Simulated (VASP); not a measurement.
# Cd4Se3 (P6/mmm) in VASP: single point with PBE

Aim: the single point of Cd4Se3 with PBE.

All numbers are computed with VASP 6.6.1; they aren't measurements. Logs are shortened: lines on timing, memory, paths and dates and some standing lists are left out, and cuts for length are marked.

### 1 The cell of the first run

The structure is hexagonal, space group P6/mmm (No. 191). The conventional cell has a = 6.277 Å, b = 6.277 Å, c = 5.110 Å, α = 90.00°, β = 90.00°, γ = 120.00°. Within 3.4 Å of Cd (site symmetry 6mm) lie 2 Cd at 2.55 to 2.56 Å and 6 Se at 3.39 Å. Cd (site symmetry -6m2) has 6 Se at 3.13 Å and 9 Cd at 3.62 to 3.84 Å within 4.1 Å. Within 4.1 Å of Se (site symmetry mmm) lie 8 Cd at 3.13 to 3.39 Å and 4 Se at 3.14 Å.

The cell was generated, and may not be a known phase.

### 2 Single point, PBE

Contents of INCAR:

```
SYSTEM = Cd4Se3
PREC = Accurate ; ENCUT = 500
EDIFF = 1E-6 ; ISMEAR = 0
SIGMA = 0.2 ; LREAL = .FALSE.
LASPH = .TRUE. ; NELM = 120
ALGO = Normal ; ISIF = 2
LWAVE = .FALSE. ; LCHARG = .FALSE.
GGA = PE ; NBANDS = 42
GGA_COMPAT = .FALSE.
```

Contents of KPOINTS:

```
Automatic mesh
0
G
  3 3 3
  0 0 0
```

Contents of POSCAR:

```
Cd4Se3
1.0
    6.2767146871     -0.0000000030      0.0000000000
   -3.1383573410      5.4357943729      0.0000000000
    0.0000000000      0.0000000000      5.1098901154
Cd Se
4 3
Direct
    0.0000000000      0.0000000000      0.2503512414
    0.0000000000      0.0000000000      0.7496487586
    0.3333333333      0.6666666667      0.5000000000
    0.6666666667      0.3333333333      0.5000000000
    0.5000000000      0.0000000000      0.0000000000
    0.0000000000      0.5000000000      0.0000000000
    0.5000000000      0.5000000000      0.0000000000
```

Potentials or basis: VASP PAW PBE potentials, release 64 (Cd, Se).

Command:

```console
> cat potpaw_PBE.64/Cd/POTCAR potpaw_PBE.64/Se/POTCAR > POTCAR
> mpirun -np 1 vasp_std > vasp.out
```

OUTCAR:

```text
SYSTEM = Cd4Se3
   PREC = Accurate
   ENCUT = 500
   EDIFF = 1E-6
   ISMEAR = 0
   LREAL = .FALSE.
   LASPH = .TRUE.
   NELM = 120
   ISIF = 2
   GGA = PE

 ion  position               nearest neighbor table
   1  0.000  0.000  0.250-   2 2.55   2 2.56
   2  0.000  0.000  0.750-   1 2.55   1 2.56
   3  0.333  0.667  0.500-   6 3.13   6 3.13   5 3.13   5 3.13   7 3.13   7 3.13   4 3.62   4 3.62
                             4 3.62
   4  0.667  0.333  0.500-   6 3.13   6 3.13   5 3.13   5 3.13   7 3.13   7 3.13   3 3.62   3 3.62
                             3 3.62
   5  0.500  0.000  0.000-   3 3.13   4 3.13   3 3.13   4 3.13
   6  0.000  0.500  0.000-   3 3.13   4 3.13   3 3.13   4 3.13
   7  0.500  0.500  0.000-   3 3.13   4 3.13   3 3.13   4 3.13

  LATTYP: Found a hexagonal cell.
 ALAT       =     6.2767146871
 C/A-ratio  =     0.8141026588

  Lattice vectors:

 A1 = (   6.2767146871,  -0.0000000030,   0.0000000000)
 A2 = (  -3.1383573410,   5.4357943729,   0.0000000000)
 A3 = (   0.0000000000,   0.0000000000,   5.1098901154)

Analysis of symmetry for initial positions (statically):
=====================================================================
 Subroutine PRICEL returns:
 Original cell was already a primitive cell.

 Routine SETGRP: Setting up the symmetry group for a
 hexagonal supercell.

 Subroutine GETGRP returns: Found 24 space group operations
 (whereof 24 operations were pure point group operations)
 out of a pool of 24 trial point group operations.

The static configuration has the point symmetry D_6h.

Analysis of symmetry for dynamics (positions and initial velocities):
=====================================================================
 Subroutine PRICEL returns:
 Original cell was already a primitive cell.

 Routine SETGRP: Setting up the symmetry group for a
 hexagonal supercell.

 Subroutine GETGRP returns: Found 24 space group operations
 (whereof 24 operations were pure point group operations)
 out of a pool of 24 trial point group operations.

The dynamic configuration has the point symmetry D_6h.

 Subroutine INISYM returns: Found 24 space group operations
 (whereof 24 operations are pure point group operations),
 and found     1 'primitive' translations

----------------------------------------------------------------------------------------

                                     Primitive cell

  volume of cell :     174.3440

  direct lattice vectors                    reciprocal lattice vectors
     6.276714687 -0.000000003  0.000000000     0.159319015  0.091982876  0.000000000
    -3.138357341  5.435794373  0.000000000     0.000000000  0.183965752  0.000000000
     0.000000000  0.000000000  5.109890115     0.000000000  0.000000000  0.195698925

  length of vectors
     6.276714687  6.276714687  5.109890115     0.183965752  0.183965752  0.195698925

  position of ions in fractional coordinates (direct lattice)
     0.000000000  0.000000000  0.250351241
     0.000000000  0.000000000  0.749648759
     0.333333333  0.666666667  0.500000000
     0.666666667  0.333333333  0.500000000
     0.500000000  0.000000000  0.000000000
     0.000000000  0.500000000  0.000000000
     0.500000000  0.500000000  0.000000000

  ion indices of the primitive-cell ions
   primitive index   ion index
                 1           1
                 2           2
                 3           3
                 4           4
                 5           5
                 6           6
                 7           7

----------------------------------------------------------------------------------------

 KPOINTS: Automatic mesh

Automatic generation of k-mesh.
 Grid dimensions read from file:
 generate k-points for:    3    3    3

 Generating k-lattice:

  Cartesian coordinates                     Fractional coordinates (reciprocal lattice)
     0.053106338  0.030660959  0.000000000     0.333333333  0.000000000  0.000000000
     0.000000000  0.061321917  0.000000000     0.000000000  0.333333333  0.000000000
     0.000000000  0.000000000  0.065232975     0.000000000  0.000000000  0.333333333

  Length of vectors
     0.061321917  0.061321917  0.065232975

  Shift w.r.t. Gamma in fractional coordinates (k-lattice)
     0.000000000  0.000000000  0.000000000

 Subroutine IBZKPT returns following result:
 ===========================================

 Found      6 irreducible k-points:

 Following reciprocal coordinates:
            Coordinates               Weight
  0.000000  0.000000  0.000000      1.000000
  0.333333  0.000000  0.000000      6.000000
  0.333333  0.333333  0.000000      2.000000
  0.000000  0.000000  0.333333      2.000000
  0.333333  0.000000  0.333333     12.000000
  0.333333  0.333333  0.333333      4.000000
   k-points           NKPTS =      6   k-points in BZ     NKDIM =      6   number of bands    NBANDS=     42
   number of dos      NEDOS =    301   number of ions     NIONS =      7
   total plane-waves  NPLWV =  92160
   dimension x,y,z NGX =    48 NGY =   48 NGZ =   40
   dimension x,y,z NGXF=    96 NGYF=   96 NGZF=   80
   ions per type =               4   3
   NGX,Y,Z   is equivalent  to a cutoff of  12.71, 12.71, 13.01 a.u.
   NGXF,Y,Z  is equivalent  to a cutoff of  25.43, 25.43, 26.03 a.u.
 SYSTEM =  Cd4Se3
   PREC   = accura    normal or accurate (medium, high low for compatibility)
   ISTART =      0    job   : 0-new  1-cont  2-samecut
   ICHARG =      2    charge: 1-file 2-atom 10-const
   ISPIN  =      1    spin polarized calculation?
   LNONCOLLINEAR =      F non collinear calculations
   LSORBIT =      F    spin-orbit coupling
   LASPH  =      T    aspherical Exc in radial PAW
   ENCUT  =  500.0 eV  36.75 Ry    6.06 a.u.  11.44 11.44  9.32*2*pi/ulx,y,z
   NELM   =    120;   NELMIN=  2; NELMDL= -5     # of ELM steps
   EDIFF  = 0.1E-05   stopping-criterion for ELM
   LREAL  =      F    real-space projection
   EDIFFG = 0.1E-04   stopping-criterion for IOM
   NSW    =      0    number of steps for IOM
   IBRION =     -1    ionic relax: 0-MD 1-quasi-New 2-CG
   NFREE  =      0    steps in history (QN), initial steepest desc. (CG)
   ISIF   =      2    stress and relaxation
   ISYM   =      2    0-nonsym 1-usesym 2-fastsym
   POTIM  = 0.5000    time-step for ionic-motion
   TEBEG  =    0.0;   TEEND  =   0.0 temperature during run
   PSTRESS=    0.0 pullay stress
   NELECT =      66.0000    total number of electrons
   NUPDOWN=      -1.0000    fix difference up-down
   EMIN   =  10.00;   EMAX   =-10.00  energy-range for DOS
   EFERMI =   0.00;   METHOD = LEGACY
   ISMEAR =     0;   SIGMA  =   0.20  broadening in eV -4-tet -1-fermi 0-gaus
   EFERMI_NEDOS =   21; number of points for ismear=-14 and -15
   IALGO  =     38    algorithm
   IMIX   =      4    mixing-type and parameters
     AMIX     =   0.40;   BMIX     =  1.00
     AMIX_MAG =   1.60;   BMIX_MAG =  1.00
  volume/ion in A,a.u.               =      24.91       168.08
  Fermi-wavevector in a.u.,A,eV,Ry     =   1.184278  2.237962 19.082381  1.402515
  Thomas-Fermi vector in A             =   2.320496
   LORBIT       =      0    0 simple, 1 ext, 2 COOP (PROOUT), +10 PAW based schemes
   GGA     = PE    functional components
   LHFCALC =     F    Hartree Fock is set to
   AEXX    =    0.0000 exact exchange contribution
   IVDW    =     0    specifies the selected vdW correction
   LEPSILON=     F    determine dielectric tensor
   LRPA    =     F    only Hartree local field effects (RPA)
 non-spin polarized calculation
 Gauss-broadening in eV      SIGMA  =   0.20
  energy-cutoff  :      500.00
  volume of cell :      174.34
 maximum number of plane-waves:      4447
 NGX is ok and might be reduce to    48

 number of electron      65.9999979 magnetization

 Free energy of the ion-electron system (eV)
  ---------------------------------------------------
  ext. energy  EPLUGINS =         0.00000000
  ---------------------------------------------------
  free energy    TOTEN  =       -12.39889878 eV

  energy without entropy =      -12.33405853  energy(sigma->0) =      -12.36647866

 E-fermi :   2.6268     XC(G=0):  -9.9320

 val. band max:        2.6202235785   @ k =   0.3333   0.3333   0.3333
 cond. band min:       3.0367369395   @ k =   0.0000   0.0000   0.0000
 fundamental gap:      0.4165133609
 Fermi energy:         2.6267605591

 k-point     1 :       0.0000    0.0000    0.0000
  band No.  band energies     occupation
      1     -11.3311      2.00000
      2      -9.4905      2.00000
      3      -9.4905      2.00000
      4      -7.5727      2.00000
      5      -6.6549      2.00000
      6      -6.6549      2.00000
[... 34 lines left out ...]
     41       5.7182      0.00000
     42       6.4085      0.00000

 k-point     2 :       0.3333    0.0000    0.0000
  band No.  band energies     occupation
      1     -11.0244      2.00000
      2     -10.0224      2.00000
      3      -9.5048      2.00000
      4      -7.5732      2.00000
      5      -6.6330      2.00000
      6      -6.6261      2.00000
[... 34 lines left out ...]
     41       7.1988      0.00000
     42       7.2839      0.00000

 k-point     3 :       0.3333    0.3333    0.0000
  band No.  band energies     occupation
      1     -10.5601      2.00000
      2     -10.5601      2.00000
      3      -9.5450      2.00000
      4      -7.5732      2.00000
      5      -6.6193      2.00000
      6      -6.6193      2.00000
[... 34 lines left out ...]
     41       8.1484      0.00000
     42       8.2071      0.00000

 k-point     4 :       0.0000    0.0000    0.3333
  band No.  band energies     occupation
      1     -11.2386      2.00000
      2      -9.5180      2.00000
      3      -9.5180      2.00000
      4      -6.8924      2.00000
      5      -6.3469      2.00000
      6      -6.3469      2.00000
[... 34 lines left out ...]
     41       8.3019      0.00000
     42       9.2205      0.00000

 k-point     5 :       0.3333    0.0000    0.3333
  band No.  band energies     occupation
      1     -10.9449      2.00000
      2      -9.9990      2.00000
      3      -9.5350      2.00000
      4      -6.8919      2.00000
      5      -6.3244      2.00000
      6      -6.3162      2.00000
[... 34 lines left out ...]
     41       7.1999      0.00000
     42       8.3733      0.00000

 k-point     6 :       0.3333    0.3333    0.3333
  band No.  band energies     occupation
      1     -10.5027      2.00000
      2     -10.5027      2.00000
      3      -9.5731      2.00000
      4      -6.8917      2.00000
      5      -6.3024      2.00000
      6      -6.3024      2.00000
[... 34 lines left out ...]
     41       7.2639      0.00000
     42       8.1748      0.00000

------------------------ aborting loop because EDIFF is reached ----------------------------------------

  FORCE on cell =-STRESS in cart. coord.  units (eV):
  Direction    XX          YY          ZZ          XY          YZ          ZX
  --------------------------------------------------------------------------------------
  -------------------------------------------------------------------------------------
  Total        0.0816835      0.0816835      0.4536831     -0.0000000     -0.0000000      0.0000000
  in kB        0.7506506      0.7506506      4.1692338     -0.0000000     -0.0000000      0.0000000
  external PRESSURE =       1.8901783 kB  Pullay stress =       0.0000000 kB

 VOLUME and BASIS-vectors are now :
 -----------------------------------------------------------------------------
  energy-cutoff  :      500.00
  volume of cell :      174.34
      direct lattice vectors                 reciprocal lattice vectors
     6.276714687 -0.000000003  0.000000000     0.159319015  0.091982876  0.000000000
    -3.138357341  5.435794373  0.000000000     0.000000000  0.183965752  0.000000000
     0.000000000  0.000000000  5.109890115     0.000000000  0.000000000  0.195698925

 POSITION                                       TOTAL-FORCE (eV/Angst)
 -----------------------------------------------------------------------------------
      0.00000      0.00000      1.27927        -0.000000     -0.000000     -0.010725
      0.00000      0.00000      3.83062        -0.000000      0.000000      0.010725
      0.00000      3.62386      2.55495         0.000000     -0.000000     -0.000000
      3.13836      1.81193      2.55495        -0.000000      0.000000     -0.000000
      3.13836     -0.00000      0.00000        -0.000000     -0.000000     -0.000000
     -1.56918      2.71790      0.00000        -0.000000     -0.000000     -0.000000
      1.56918      2.71790      0.00000        -0.000000     -0.000000     -0.000000
 -----------------------------------------------------------------------------------
    total drift:                               -0.000000      0.000000     -0.000000

  FREE ENERGIE OF THE ION-ELECTRON SYSTEM (eV)
  ---------------------------------------------------
  free  energy   TOTEN  =       -12.3988987811 eV

  energy  without entropy=      -12.3340585323  energy(sigma->0) =      -12.36647866
```

Wall time 50 s (1 thread of Intel Xeon 8481C, shared host); peak memory 0.3 GiB.

What came out:

| Quantity | Value |
| --- | --- |
| Free energy | -12.3989 eV |
| Pressure | 0.2 GPa |
| Largest force | 0.011 eV/Å |
| Band gap on the k mesh | zero (bands 33 and 34 overlap by 1.66 eV) |

Forces on the atoms (eV/Å):
```
Cd   0.000  0.000 -0.011
Cd   0.000  0.000  0.011
Cd   0.000  0.000  0.000
Cd   0.000  0.000  0.000
Se   0.000  0.000  0.000
Se   0.000  0.000  0.000
Se   0.000  0.000  0.000
```

Stress tensor (GPa, compression positive):
```
0.08 0.00 0.00
0.00 0.08 0.00
0.00 0.00 0.42
```

Caveat: the k points lie up to 0.41 Å⁻¹ apart, too coarse for converged energies and pressures of a metal.

The gap in the log of VASP goes by the Fermi energy; the results here count the filled bands.